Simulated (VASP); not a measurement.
MgZrH4, 6 atoms in the cell. It takes space group F-43m (No. 216, cubic). Conventional cell: a = 6.067 Å, b = 6.067 Å, c = 6.067 Å, α = 90.00°, β = 90.00°, γ = 90.00°. Within 3.3 Å of Mg (site symmetry -43m) lie 12 H at 2.53 Å and 4 Zr at 2.63 Å. Within 3.3 Å of Zr (site symmetry -43m) lie 12 H at 2.50 Å and 4 Mg at 2.63 Å. H (site symmetry 3m) has 6 H at 2.02 to 2.27 Å and 3 Zr at 2.50 Å and 3 Mg at 2.53 Å within 2.7 Å. The cell was generated, and may not be a known phase.

| Item | Value |
| --- | --- |
| Program | VASP 6.6.1 |
| Task | single point |
| Functional | PBE |
| Potentials or basis | VASP PAW PBE potentials, release 64 (Mg, Zr_sv, H) |
| Cutoff | 600 eV |
| k mesh | 3 × 3 × 3 |
| Occupations | gaussian, width 0.15 eV |
| Spin | no spin polarisation |
| Dipole correction | no |
| Further INCAR settings | ALGO = Normal; EDIFF = 1e-06; NBANDS = 18 |

Potentials or basis: VASP PAW PBE potentials, release 64 (Mg, Zr_sv, H).

The run is started by

```sh
$ cat potpaw_PBE.64/Mg/POTCAR potpaw_PBE.64/Zr_sv/POTCAR potpaw_PBE.64/H/POTCAR > POTCAR
$ mpirun -np 1 vasp_std > vasp.out
```

Hardware: 1 thread of AMD EPYC 7R13 Processor (Zen 3), with other jobs on the host.

Q: Estimate the wall time of this run.

A: Wall time 10 s on 1 thread of AMD EPYC 7R13 Processor (Zen 3), with other jobs on the host, peak memory 0.17 GiB. Counts: scf iterations 13, k points 4.
